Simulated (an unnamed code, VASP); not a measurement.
# InP in VASP and in the unnamed code

File INCAR:

```
PREC     = Accurate       # precision mode
ENCUT    = 500            # plane-wave cutoff, eV
EDIFF    = 1E-6           # SCF threshold, eV
ISMEAR   = 0              # smearing method
SIGMA    = 0.01           # smearing width, eV
LREAL    = F              # projectors in reciprocal space
LASPH    = T              # aspherical terms in the spheres
NELM     = 120            # most SCF steps
ALGO     = Normal         # electronic algorithm
ISIF     = 2              # what is computed and relaxed
LWAVE    = F              # write WAVECAR
LCHARG   = F              # write CHGCAR
NBANDS   = 16             # bands
GGA_COMPAT= F
```

Contents of KPOINTS:

```
Automatic mesh
0
Gamma
  8 8 8
```

The input POSCAR:

```
InP
1.0
    0.0000000000      2.9282276853      2.9282276853
    2.9282276853      0.0000000000      2.9282276853
    2.9282276853      2.9282276853      0.0000000000
In P
1 1
Direct
    0.0000000000      0.0000000000      0.0000000000
    0.7500000000      0.7500000000      0.7500000000
```

Input for the unnamed code:

```yaml
crystal:
  lattice:
    - [0.0, 2.92822768528, 2.92822768528]
    - [2.92822768528, 0.0, 2.92822768528]
    - [2.92822768528, 2.92822768528, 0.0]
  atoms:
    - { symbol: In, position: [0.0, 0.0, 0.0] }
    - { symbol: P, position: [0.75, 0.75, 0.75] }
kpoints:
  mp_grid: { grid: [8, 8, 8] }
scf:
  occupations: { method: fixed }
  convergence: { dr2_threshold: 1.0e-10 }
hamiltonian:
  xc: lda
  pseudopotentials: { kind: all_electron, lapw: { basis_error: 0.0005 } }
output:
  forces: true
  stress: true
  eigenstates:
    kpoints:
      - [0.0, 0.0, 0.0]
      - [0.0, -0.5, 0.0]
      - [-0.5, 0.0, 0.0]
      - [0.0, 0.0, -0.5]
      - [-0.5, -0.5, -0.5]
      - [0.5, 0.5, 0.0]
      - [0.5, 0.0, 0.5]
      - [0.0, 0.5, 0.5]
  eigenvalues: true
```

Alike in both runs: task single point; functional LDA; k mesh 8 × 8 × 8; no spin polarisation.

|  | VASP | unnamed code |
| --- | --- | --- |
| version | VASP 6.6.1 | unnamed code |
| potentials or method | VASP PAW LDA potentials, release 64 (In_d, P), cutoff 500 eV | all-electron LAPW, scalar-relativistic |
| occupations | gaussian, width 0.01 eV | fixed |

```csv
,VASP,unnamed code,unnamed code less VASP
gap on the k mesh at the Fermi level (eV),0.52,0.49,-0.031
pressure (GPa),-1.0,-1.1,-0.01
```

LDA's correlation is that of Perdew and Zunger in VASP and of Perdew and Wang (1992) in the unnamed code. The unnamed code ran all-electron here, and VASP with PAW potentials.

Time and hardware:

|  | VASP | unnamed code |
| --- | --- | --- |
| wall time | not given | 15 s |
| run on | 1 core | 1 thread |
| processor | Intel Xeon Platinum 8259CL (Skylake/Cascade Lake) | Arm Neoverse V2 |
| launch command | `mpirun -np 1 vasp_std > vasp.out` | `dft run input.yaml --threads 1 --pin off --max-ram 3072MiB --backend cpu --events-out ev --progress --plain --runs-dir out` |

Each run was timed once on a shared host, so it is rough. A run may also have computed things that aren't shown. The unnamed code was a development build.
